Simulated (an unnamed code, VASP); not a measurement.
## Two plane-wave programs on GaCo

File INCAR:

```
PREC     = Accurate       # precision mode
ENCUT    = 520            # plane-wave cutoff, eV
EDIFF    = 1E-6           # SCF threshold, eV
ISMEAR   = 0              # smearing method
SIGMA    = 0.1            # smearing width, eV
LREAL    = F              # projectors in reciprocal space
LASPH    = T              # aspherical terms in the spheres
NELM     = 150            # most SCF steps
ALGO     = Normal         # electronic algorithm
ISIF     = 2              # what is computed and relaxed
LWAVE    = F              # write WAVECAR
LCHARG   = F              # write CHGCAR
ISPIN    = 2              # spin polarisation
MAGMOM   = 0 0.12         # initial moments
LORBIT   = 11             # projections on sites
LMAXMIX  = 4              # l up to which the mixer works
GGA      = PS             # functional
NBANDS   = 22             # bands
```

The input KPOINTS:

```
regular mesh
0
Gamma
  20 20 20
```

POSCAR

```
GaCo
1.0
    2.8815790854      0.0000000000      0.0000000000
    0.0000000000      2.8815790854      0.0000000000
    0.0000000000      0.0000000000      2.8815790854
Ga Co
1 1
Direct
    0.5000000000      0.5000000000      0.5000000000
    0.0000000000      0.0000000000      0.0000000000
```

Input for the unnamed code:

```yaml
crystal:
  lattice:
    - [2.8815790854, 0.0, 0.0]
    - [0.0, 2.8815790854, 0.0]
    - [0.0, 0.0, 2.8815790854]
  atoms:
    - { symbol: Ga, position: [0.5, 0.5, 0.5] }
    - { symbol: Co, position: [0.0, 0.0, 0.0], spin: 0.12 }
basis:
  ecutwfc: 420
kpoints:
  mp_grid: { grid: [20, 20, 20] }
  band_path:
    path:
      - [[0.0, 0.0, 0.0], [0.0, 0.5, 0.0], [0.5, 0.5, 0.0], [0.0, 0.0, 0.0], [0.5, 0.5, 0.5], [0.0, 0.5, 0.0]]
      - [[0.5, 0.5, 0.5], [0.5, 0.5, 0.0]]
    npoints: 14
hamiltonian:
  xc: pbesol
scf:
  occupations: { method: gaussian, width: 0.1 }
  n_extra_bands: 6
output:
  forces: true
  stress: true
  eigenvalues: true
  populations: true
  dos: { projected: true, de: 0.02, nscf_kmesh: { grid: [24, 24, 24] } }
  bader: true
magnetization:
  spin_polarized: true
```

Alike in both runs: task single point; functional PBEsol; k mesh 20 × 20 × 20; occupations gaussian, width 0.1 eV; collinear spin.

|  | VASP | unnamed code |
| --- | --- | --- |
| version | VASP 6.6.1 | unnamed code |
| potentials or method | VASP PAW PBE potentials, release 64 (Ga_d, Co) | scalar-relativistic, plane waves, PAW |
| plane-wave cutoff (eV) | 520 | 420 |
| valence electrons in the cell | 22 | 30 |

```csv
,VASP,unnamed code,unnamed code less VASP
gap on the k mesh at the Fermi level (eV),none,none,-
pressure (GPa),-7.8,-7.9,-0.16
net moment per atom (μB),0.01,0.00,-0.007
```

VASP's potentials were made for PBE, not for PBEsol. A gap of «none» marks a metal or a gap that the smearing closes. The functional is the same, so the differences come from potentials, cutoffs and numerics. VASP's potentials hold 22 valence electrons a cell and the unnamed code's 30, so a difference there can come from the potentials and not from the codes. The unnamed code's warnings: seeded moment not kept.

Time and hardware:

|  | unnamed code | VASP |
| --- | --- | --- |
| wall time | 91 s | not given |
| run on | 1 thread | 1 core |
| processor | Arm Neoverse V2 | AMD EPYC 9R45 (Zen 5) |
| launch command | `dft run input.yaml --threads 1 --pin off --max-ram 2560MiB --backend cpu --events-out ev --progress --plain --runs-dir out` | `mpirun -np 1 vasp_std > vasp.out` |

Each run was timed once on a shared host, so it is rough. A run may also have computed things that aren't shown. The unnamed code was a development build. These times show the scale of the cost.
